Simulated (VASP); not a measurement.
# Fe (Im-3m) in VASP: a series of runs, part 2 of 2

VASP 6.6.1. Earlier steps stand in the parts before.

**6. Single point, r2SCAN, collinear spin, ferromagnetic start**

This run uses another cell than the first one, of 11.32 Å³/atom.

File POSCAR:

```
Fe
1.0
   -1.4144795494      1.4144795494      1.4144795494
    1.4144795494     -1.4144795494      1.4144795494
    1.4144795494      1.4144795494     -1.4144795494
Fe
1
Direct
    0.0000000000      0.0000000000      0.0000000000
```

File INCAR.step1:

```
ALGO = Normal
EDIFF = 1E-4
ENCUT = 520
GGA = PE
ISMEAR = 0
ISPIN = 2
LASPH = True
LCHARG = False
LMAXMIX = 4
LREAL = False
LWAVE = True
MAGMOM = 2.5
NBANDS = 14
NELM = 150
PREC = Accurate
SIGMA = 0.05
```

File INCAR.step2:

```
ALGO = Normal
EDIFF = 1E-7
ENCUT = 520
ISIF = 2
ISMEAR = 0
ISPIN = 2
ISTART = 1
LASPH = True
LCHARG = True
LELF = True
LMAXMIX = 4
LMIXTAU = True
LORBIT = 11
LREAL = False
LVHAR = True
LWAVE = False
MAGMOM = 2.5
METAGGA = R2SCAN
NBANDS = 14
NELM = 150
PREC = Accurate
SIGMA = 0.05
```

File KPOINTS:

```
k-points
0
Gamma
  22 22 22
```

Potentials or basis: VASP PAW PBE potentials, release 64 (Fe).

On the command line:

```
cat potpaw_PBE.64/Fe/POTCAR > POTCAR
cp INCAR.step1 INCAR
mpirun -np 1 vasp_std > vasp.out
cp INCAR.step2 INCAR
mpirun -np 1 vasp_std > vasp.out
```

OUTCAR:

```text
EDIFF = 1E-7
   ENCUT = 520
   ISIF = 2
   ISMEAR = 0
   ISPIN = 2
   ISTART = 1
   LASPH = True
   LORBIT = 11
   LREAL = False
   METAGGA = R2SCAN
   NELM = 150
   PREC = Accurate

 ion  position               nearest neighbor table
   1  0.000  0.000  0.000-

  LATTYP: Found a body centered cubic cell.
 ALAT       =     2.8289590988

  Lattice vectors:

 A1 = (  -1.4144795494,   1.4144795494,   1.4144795494)
 A2 = (   1.4144795494,  -1.4144795494,   1.4144795494)
 A3 = (   1.4144795494,   1.4144795494,  -1.4144795494)

Analysis of symmetry for initial positions (statically):
=====================================================================
 Subroutine PRICEL returns:
 Original cell was already a primitive cell.

 Routine SETGRP: Setting up the symmetry group for a
 body centered cubic supercell.

 Subroutine GETGRP returns: Found 48 space group operations
 (whereof 48 operations were pure point group operations)
 out of a pool of 48 trial point group operations.

The static configuration has the point symmetry O_h .

Analysis of symmetry for dynamics (positions and initial velocities):
=====================================================================
 Subroutine PRICEL returns:
 Original cell was already a primitive cell.

 Routine SETGRP: Setting up the symmetry group for a
 body centered cubic supercell.

 Subroutine GETGRP returns: Found 48 space group operations
 (whereof 48 operations were pure point group operations)
 out of a pool of 48 trial point group operations.

The dynamic configuration has the point symmetry O_h .

Analysis of structural, dynamic, and magnetic symmetry:
=====================================================================
 Subroutine PRICEL returns:
 Original cell was already a primitive cell.

 Routine SETGRP: Setting up the symmetry group for a
 body centered cubic supercell.

 Subroutine GETGRP returns: Found 48 space group operations
 (whereof 48 operations were pure point group operations)
 out of a pool of 48 trial point group operations.

The overall configuration has the point symmetry O_h .

 Subroutine INISYM returns: Found 48 space group operations
 (whereof 48 operations are pure point group operations),
 and found     1 'primitive' translations

----------------------------------------------------------------------------------------

                                     Primitive cell

  volume of cell :      11.3201

  direct lattice vectors                    reciprocal lattice vectors
    -1.414479549  1.414479549  1.414479549     0.000000000  0.353486906  0.353486906
     1.414479549 -1.414479549  1.414479549     0.353486906  0.000000000  0.353486906
     1.414479549  1.414479549 -1.414479549     0.353486906  0.353486906  0.000000000

  length of vectors
     2.449950446  2.449950446  2.449950446     0.499905977  0.499905977  0.499905977

  position of ions in fractional coordinates (direct lattice)
     0.000000000  0.000000000  0.000000000

  ion indices of the primitive-cell ions
   primitive index   ion index
                 1           1

----------------------------------------------------------------------------------------

 KPOINTS: k-points

Automatic generation of k-mesh.
 Grid dimensions read from file:
 generate k-points for:   22   22   22

 Generating k-lattice:
[... 65 lines left out ...]
   NSW    =      0    number of steps for IOM
   IBRION =     -1    ionic relax: 0-MD 1-quasi-New 2-CG
   NFREE  =      0    steps in history (QN), initial steepest desc. (CG)
   ISIF   =      2    stress and relaxation
   ISYM   =      2    0-nonsym 1-usesym 2-fastsym
   POTIM  = 0.5000    time-step for ionic-motion
   TEBEG  =    0.0;   TEEND  =   0.0 temperature during run
   PSTRESS=    0.0 pullay stress
   NELECT =       8.0000    total number of electrons
   NUPDOWN=      -1.0000    fix difference up-down
   EMIN   =  10.00;   EMAX   =-10.00  energy-range for DOS
   EFERMI =   0.00;   METHOD = LEGACY
   ISMEAR =     0;   SIGMA  =   0.05  broadening in eV -4-tet -1-fermi 0-gaus
   EFERMI_NEDOS =   21; number of points for ismear=-14 and -15
   IALGO  =     38    algorithm
   IMIX   =      4    mixing-type and parameters
     AMIX     =   0.40;   BMIX     =  1.00
     AMIX_MAG =   1.60;   BMIX_MAG =  1.00
  volume/ion in A,a.u.               =      11.32        76.39
  Fermi-wavevector in a.u.,A,eV,Ry     =   1.458215  2.755626 28.931296  2.126390
  Thomas-Fermi vector in A             =   2.574925
   LORBIT       =     11    0 simple, 1 ext, 2 COOP (PROOUT), +10 PAW based schemes
   METAGGA = R2SCAN    functional components
   LHFCALC =     F    Hartree Fock is set to
   AEXX    =    0.0000 exact exchange contribution
   IVDW    =     0    specifies the selected vdW correction
   LEPSILON=     F    determine dielectric tensor
   LRPA    =     F    only Hartree local field effects (RPA)
 spin polarized calculation
 Gauss-broadening in eV      SIGMA  =   0.05
  energy-cutoff  :      520.00
  volume of cell :       11.32
 maximum number of plane-waves:       321
   NGX =  9   NGY =  9   NGZ =  9

 number of electron       8.0000009 magnetization       2.6085357

 Free energy of the ion-electron system (eV)
  ---------------------------------------------------
  ext. energy  EPLUGINS =         0.00000000
  ---------------------------------------------------
  free energy    TOTEN  =       -14.34909255 eV

  energy without entropy =      -14.34801390  energy(sigma->0) =      -14.34855322

 E-fermi :   5.7816     XC(G=0): -14.2687

 val. band max:        5.7785033548   @ k =  -0.2727   0.3636   0.1364
 cond. band min:       5.7856139749   @ k =  -0.1364   0.2273   0.0455
 fundamental gap:      0.0071106201
 Fermi energy:         5.7816223514

 spin component 1

 k-point     1 :       0.0000    0.0000    0.0000
  band No.  band energies     occupation
      1      -2.8574      1.00000
      2       2.7567      1.00000
      3       2.7568      1.00000
      4       2.7568      1.00000
      5       4.0463      1.00000
      6       4.0463      1.00000
      7      31.9121      0.00000
      8      31.9122      0.00000
      9      31.9122      0.00000
     10      37.0077      0.00000
     11      37.0077      0.00000
     12      38.8933      0.00000
     13      38.8933      0.00000
     14      38.8938      0.00000
[... 379 lines left out ...]
      3       2.5635      1.00000
      4       3.6496      1.00000
      5       3.7866      1.00000
      6       4.1293      1.00000
      7      25.4770      0.00000
      8      27.2752      0.00000
      9      31.3082      0.00000
     10      32.1516      0.00000
     11      35.8666      0.00000
     12      37.2201      0.00000
     13      41.1023      0.00000
     14      41.5106      0.00000

 [... further k-points ...]

 spin component 2

 k-point     1 :       0.0000    0.0000    0.0000
  band No.  band energies     occupation
      1      -3.4654      1.00000
      2       6.1266      0.00000
      3       6.1267      0.00000
      4       6.1267      0.00000
      5       8.4209      0.00000
      6       8.4209      0.00000
      7      31.5494      0.00000
      8      31.5495      0.00000
      9      31.5495      0.00000
     10      37.6026      0.00000
     11      37.6027      0.00000
     12      40.6878      0.00000
     13      40.6878      0.00000
     14      40.6882      0.00000
[... 379 lines left out ...]
      3       5.7454      0.84705
      4       7.1209      0.00000
      5       7.9703      0.00000
      6       8.5263      0.00000
      7      26.0429      0.00000
      8      27.8109      0.00000
      9      32.1019      0.00000
     10      33.0697      0.00000
     11      36.8084      0.00000
     12      38.7007      0.00000
     13      42.4919      0.00000
     14      42.7160      0.00000

 [... further k-points ...]
[... 5 lines left out ...]
  --------------------------------------------------------------------------------------
  -------------------------------------------------------------------------------------
  Total        0.5179308      0.5179308      0.5179308      0.0000000      0.0000000      0.0000000
  in kB       73.3047839     73.3047839     73.3047839      0.0000000      0.0000000      0.0000000
  external PRESSURE =      73.3047839 kB  Pullay stress =       0.0000000 kB

 VOLUME and BASIS-vectors are now :
 -----------------------------------------------------------------------------
  energy-cutoff  :      520.00
  volume of cell :       11.32
      direct lattice vectors                 reciprocal lattice vectors
    -1.414479549  1.414479549  1.414479549     0.000000000  0.353486906  0.353486906
     1.414479549 -1.414479549  1.414479549     0.353486906  0.000000000  0.353486906
     1.414479549  1.414479549 -1.414479549     0.353486906  0.353486906  0.000000000

 POSITION                                       TOTAL-FORCE (eV/Angst)
 -----------------------------------------------------------------------------------
      0.00000      0.00000      0.00000         0.000000     -0.000000      0.000000
 -----------------------------------------------------------------------------------
    total drift:                                0.000000      0.000000      0.000000

  FREE ENERGIE OF THE ION-ELECTRON SYSTEM (eV)
  ---------------------------------------------------
  free  energy   TOTEN  =       -14.3490925470 eV

  energy  without entropy=      -14.3480138950  energy(sigma->0) =      -14.34855322

 total charge

# of ion       s       p       d       tot
------------------------------------------
    1        0.494   0.582   6.204   7.281

 magnetization (x)

# of ion       s       p       d       tot
------------------------------------------
    1       -0.014  -0.119   2.796   2.664
```

Wall time 4.5 min (1 thread of Intel Xeon Platinum 8559C (Emerald Rapids), shared host); peak memory 0.19 GiB.

Results:

* Free energy: -14.3491 eV
* Pressure: 7.3 GPa
* Net moment: 2.61 μB per cell
* Site moments: Fe +2.66 μB
* Valence electrons inside the program's atomic spheres: Fe 7.28

Caveat: the cell stands under pressure; the PAW data sets were made with another functional, which shifts forces and pressure a little.

**7. The runs side by side**

```csv
level,spin,cell,k mesh,gap on the mesh (eV),pressure (GPa),moment (μB)
PBE,"collinear, ferromagnetic start","a = 2.499 Å, angles 109.5°, 1 atom, atomic positions A",10 × 10 × 10,none,-11.5,2.16
r2SCAN,off,"a = 2.484 Å, angles 109.5°, 1 atom, atomic positions A",22 × 22 × 22,none,-31.4,-
r2SCAN,"collinear, ferromagnetic start","a = 2.868 Å, 2 atoms, atomic positions B",12 × 12 × 12,none,0.1,5.35
r2SCAN,"collinear, antiferromagnetic start","a = 2.868 Å, 2 atoms, atomic positions B",12 × 12 × 12,none,1.8,0.00
r2SCAN,"collinear, ferromagnetic start","a = 2.450 Å, angles 109.5°, 1 atom, atomic positions A",22 × 22 × 22,none,7.3,2.61
```

Alike in all rows: task single point; potentials or basis VASP PAW PBE potentials, release 64 (Fe); cutoff (eV) 520; smearing gaussian 0.05 eV.

Caveats: the PAW data sets were made with another functional, which shifts forces and pressure a little (at least some runs); the cell stands under tension (at least some runs); the antiferromagnetic order is the one typed at the start, and another may lie lower (at least some runs); the cell stands under pressure (at least some runs).

Absolute energies hang on the potentials; compare differences alone.

The gap in the log of VASP goes by the Fermi energy; the results here count the filled bands.